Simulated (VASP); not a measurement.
Ga2Sb2CO, 6 atoms in the cell. The cell holds a slab with vacuum, 6 atoms: a = 4.334 Å, b = 4.334 Å, c = 23.620 Å, α = 90.00°, β = 90.00°, γ = 120.00°. 

| Item | Value |
| --- | --- |
| Program | VASP 6.6.1 |
| Task | single point |
| Functional | PBE |
| Dispersion | D3(BJ) |
| Potentials or basis | VASP PAW PBE potentials, release 64 (Sb_d_GW, Ga_d, O, C) |
| Cutoff | 520 eV |
| k mesh | 6 × 6 × 1 |
| Occupations | gaussian, width 0.1 eV |
| Spin | no spin polarisation |
| Dipole correction | yes |
| Further INCAR settings | ALGO = Normal; EDIFF = 1e-06; NBANDS = 42; NELMDL = -8 |

Potentials or basis: VASP PAW PBE potentials, release 64 (Sb_d_GW, Ga_d, O, C).

The run is started by

```bash
$ cat potpaw_PBE.64/Sb_d_GW/POTCAR potpaw_PBE.64/Ga_d/POTCAR potpaw_PBE.64/O/POTCAR potpaw_PBE.64/C/POTCAR > POTCAR
$ mpirun -np 1 vasp_std > vasp.out
```

Hardware: 1 thread of AMD EPYC 7R43 64-Core Processor (Zen 3) (shared host).

Task: How long does it take, and how much memory?

Result: Wall time 9.6 min on 1 thread of AMD EPYC 7R43 64-Core Processor (Zen 3), on a shared host, peak memory 0.57 GiB. Counts: scf iterations 24, k points 13.
